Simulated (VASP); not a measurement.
# Rb (Fm-3m) in VASP: single point with PBEsol

Aim: the single point of Rb with PBEsol.

Everything below comes from runs of VASP 6.6.1. Logs are shortened: lines on timing, memory, paths and dates and some standing lists are left out, and cuts for length are marked.

**1. The cell of the first run**

Symmetry: Fm-3m, No. 225, cubic system. Conventional cell: a = 7.029 Å, b = 7.029 Å, c = 7.029 Å, α = 90.00°, β = 90.00°, γ = 90.00°.

This isn't the form of Rb at room conditions, which is bcc.

**2. Single point, PBEsol**

The input, INCAR:

```
PREC = Accurate
ENCUT = 500
EDIFF = 1E-6
ISMEAR = 1
SIGMA = 0.05
LREAL = False
LASPH = True
NELM = 120
ALGO = Normal
ISIF = 2
LWAVE = False
LCHARG = False
GGA = PS
NBANDS = 10
GGA_COMPAT = False
```

The input, KPOINTS:

```
regular mesh
0
Gamma
  7 7 7
```

The input, POSCAR:

```
Rb
1.0
    0.0000000000      3.5142700101      3.5142700101
    3.5142700101      0.0000000000      3.5142700101
    3.5142700101      3.5142700101      0.0000000000
Rb
1
Direct
    0.0000000000      0.0000000000      0.0000000000
```

Potentials or basis: VASP PAW PBE potentials, release 64 (Rb_sv).

Command:

```
> cat potpaw_PBE.64/Rb_sv/POTCAR > POTCAR
> mpirun -np 1 vasp_std > vasp.out
```

OUTCAR:

```text
PREC = Accurate
   ENCUT = 500
   EDIFF = 1E-6
   ISMEAR = 1
   LREAL = False
   LASPH = True
   NELM = 120
   ISIF = 2
   GGA = PS

 ion  position               nearest neighbor table
   1  0.000  0.000  0.000-

  LATTYP: Found a face centered cubic cell.
 ALAT       =     7.0285400202

  Lattice vectors:

 A1 = (   0.0000000000,   3.5142700101,   3.5142700101)
 A2 = (   3.5142700101,   0.0000000000,   3.5142700101)
 A3 = (   3.5142700101,   3.5142700101,   0.0000000000)

Analysis of symmetry for initial positions (statically):
=====================================================================
 Subroutine PRICEL returns:
 Original cell was already a primitive cell.

 Routine SETGRP: Setting up the symmetry group for a
 face centered cubic supercell.

 Subroutine GETGRP returns: Found 48 space group operations
 (whereof 48 operations were pure point group operations)
 out of a pool of 48 trial point group operations.

The static configuration has the point symmetry O_h .

Analysis of symmetry for dynamics (positions and initial velocities):
=====================================================================
 Subroutine PRICEL returns:
 Original cell was already a primitive cell.

 Routine SETGRP: Setting up the symmetry group for a
 face centered cubic supercell.

 Subroutine GETGRP returns: Found 48 space group operations
 (whereof 48 operations were pure point group operations)
 out of a pool of 48 trial point group operations.

The dynamic configuration has the point symmetry O_h .

 Subroutine INISYM returns: Found 48 space group operations
 (whereof 48 operations are pure point group operations),
 and found     1 'primitive' translations

----------------------------------------------------------------------------------------

                                     Primitive cell

  volume of cell :      86.8031

  direct lattice vectors                    reciprocal lattice vectors
     0.000000000  3.514270010  3.514270010    -0.142277059  0.142277059  0.142277059
     3.514270010  0.000000000  3.514270010     0.142277059 -0.142277059  0.142277059
     3.514270010  3.514270010  0.000000000     0.142277059  0.142277059 -0.142277059

  length of vectors
     4.969928310  4.969928310  4.969928310     0.246431094  0.246431094  0.246431094

  position of ions in fractional coordinates (direct lattice)
     0.000000000  0.000000000  0.000000000

  ion indices of the primitive-cell ions
[... 73 lines left out ...]
   IBRION =     -1    ionic relax: 0-MD 1-quasi-New 2-CG
   NFREE  =      0    steps in history (QN), initial steepest desc. (CG)
   ISIF   =      2    stress and relaxation
   ISYM   =      2    0-nonsym 1-usesym 2-fastsym
   POTIM  = 0.5000    time-step for ionic-motion
   TEBEG  =    0.0;   TEEND  =   0.0 temperature during run
   PSTRESS=    0.0 pullay stress
   NELECT =       9.0000    total number of electrons
   NUPDOWN=      -1.0000    fix difference up-down
   EMIN   =  10.00;   EMAX   =-10.00  energy-range for DOS
   EFERMI =   0.00;   METHOD = LEGACY
   ISMEAR =     1;   SIGMA  =   0.05  broadening in eV -4-tet -1-fermi 0-gaus
   EFERMI_NEDOS =   21; number of points for ismear=-14 and -15
   IALGO  =     38    algorithm
   IMIX   =      4    mixing-type and parameters
     AMIX     =   0.40;   BMIX     =  1.00
     AMIX_MAG =   1.60;   BMIX_MAG =  1.00
  volume/ion in A,a.u.               =      86.80       585.78
  Fermi-wavevector in a.u.,A,eV,Ry     =   0.769090  1.453370  8.047840  0.591500
  Thomas-Fermi vector in A             =   1.870004
   LORBIT       =      0    0 simple, 1 ext, 2 COOP (PROOUT), +10 PAW based schemes
   GGA     = PS    functional components
   LHFCALC =     F    Hartree Fock is set to
   AEXX    =    0.0000 exact exchange contribution
   IVDW    =     0    specifies the selected vdW correction
   LEPSILON=     F    determine dielectric tensor
   LRPA    =     F    only Hartree local field effects (RPA)
 non-spin polarized calculation
 Methfessel and Paxton  Order N= 1 SIGMA  =   0.05
  energy-cutoff  :      500.00
  volume of cell :       86.80
 maximum number of plane-waves:      2229
   NGX = 19   NGY = 19   NGZ = 19

 number of electron       9.0000000 magnetization

 Free energy of the ion-electron system (eV)
  ---------------------------------------------------
  ext. energy  EPLUGINS =         0.00000000
  ---------------------------------------------------
  free energy    TOTEN  =        -1.03515025 eV

  energy without entropy =       -1.03484372  energy(sigma->0) =       -1.03504807

 E-fermi :   0.1879     XC(G=0):  -5.6394

 val. band max:       -0.1096658685   @ k =   0.4286   0.2857   0.0000
 cond. band min:       0.2064780030   @ k =  -0.2857   0.2857   0.0000
 fundamental gap:      0.3161438715
 Fermi energy:         0.1879369470

 k-point     1 :       0.0000    0.0000    0.0000
  band No.  band energies     occupation
      1     -28.7771      2.00000
      2     -12.8201      2.00000
      3     -12.8201      2.00000
      4     -12.8201      2.00000
      5      -1.9889      2.00000
      6       3.6881      0.00000
      7       3.6881      0.00000
      8       3.6881      0.00000
      9       5.0775      0.00000
     10       5.0775      0.00000
[... 235 lines left out ...]
 k-point    20 :      -0.2857    0.4286    0.1429
  band No.  band energies     occupation
      1     -28.7708      2.00000
      2     -12.8979      2.00000
      3     -12.8911      2.00000
      4     -12.8564      2.00000
      5       1.1005     -0.00000
      6       1.4967      0.00000
      7       1.6152      0.00000
      8       3.0706      0.00000
      9       5.0133      0.00000
     10       5.6855      0.00000

------------------------ aborting loop because EDIFF is reached ----------------------------------------

  FORCE on cell =-STRESS in cart. coord.  units (eV):
  Direction    XX          YY          ZZ          XY          YZ          ZX
  --------------------------------------------------------------------------------------
  -------------------------------------------------------------------------------------
  Total       -0.0129198     -0.0129198     -0.0129198      0.0000000      0.0000000     -0.0000000
  in kB       -0.2384688     -0.2384688     -0.2384688      0.0000000      0.0000000     -0.0000000
  external PRESSURE =      -0.2384688 kB  Pullay stress =       0.0000000 kB

 VOLUME and BASIS-vectors are now :
 -----------------------------------------------------------------------------
  energy-cutoff  :      500.00
  volume of cell :       86.80
      direct lattice vectors                 reciprocal lattice vectors
     0.000000000  3.514270010  3.514270010    -0.142277059  0.142277059  0.142277059
     3.514270010  0.000000000  3.514270010     0.142277059 -0.142277059  0.142277059
     3.514270010  3.514270010  0.000000000     0.142277059  0.142277059 -0.142277059

 POSITION                                       TOTAL-FORCE (eV/Angst)
 -----------------------------------------------------------------------------------
      0.00000      0.00000      0.00000        -0.000000      0.000000     -0.000000
 -----------------------------------------------------------------------------------
    total drift:                               -0.000000      0.000000      0.000000

  FREE ENERGIE OF THE ION-ELECTRON SYSTEM (eV)
  ---------------------------------------------------
  free  energy   TOTEN  =        -1.0351502456 eV

  energy  without entropy=       -1.0348437220  energy(sigma->0) =       -1.03504807
```

OSZICAR:

```text
N       E                     dE             d eps       ncg     rms          rms(c)
DAV:   1     0.387422547193E+02    0.38742E+02   -0.31979E+03   400   0.633E+02
DAV:   2     0.130517008099E+01   -0.37437E+02   -0.36857E+02   440   0.122E+02
DAV:   3    -0.919687569795E+00   -0.22249E+01   -0.22211E+01   524   0.301E+01
DAV:   4    -0.103241684684E+01   -0.11273E+00   -0.11264E+00   546   0.551E+00
DAV:   5    -0.103557560723E+01   -0.31588E-02   -0.31586E-02   528   0.753E-01    0.116E+00
DAV:   6    -0.103495973973E+01    0.61587E-03   -0.24257E-03   538   0.281E-01    0.708E-01
DAV:   7    -0.103508039425E+01   -0.12065E-03   -0.38621E-03   540   0.349E-01    0.540E-02
DAV:   8    -0.103514377543E+01   -0.63381E-04   -0.17308E-04   468   0.111E-01    0.130E-02
DAV:   9    -0.103515056602E+01   -0.67906E-05   -0.10875E-05   532   0.238E-02    0.644E-03
DAV:  10    -0.103515024558E+01    0.32044E-06   -0.30329E-06   522   0.945E-03
   1 F= -.10351502E+01 E0= -.10350481E+01  d E =-.306524E-03
```

Run time: 9.2 s. Hardware: 1 thread of Intel Xeon (Emerald Rapids), shared host; peak memory 0.19 GiB.

Results:

```
Free energy            : -1.0352 eV
Pressure               : 0.0 GPa
Band gap on the k mesh : zero (an odd number of electrons rules out a gap without spin polarisation)
```

Caveat: the PAW data sets were made with another functional, which shifts forces and pressure a little.

The gap in the log of VASP goes by the Fermi energy; the results here count the filled bands.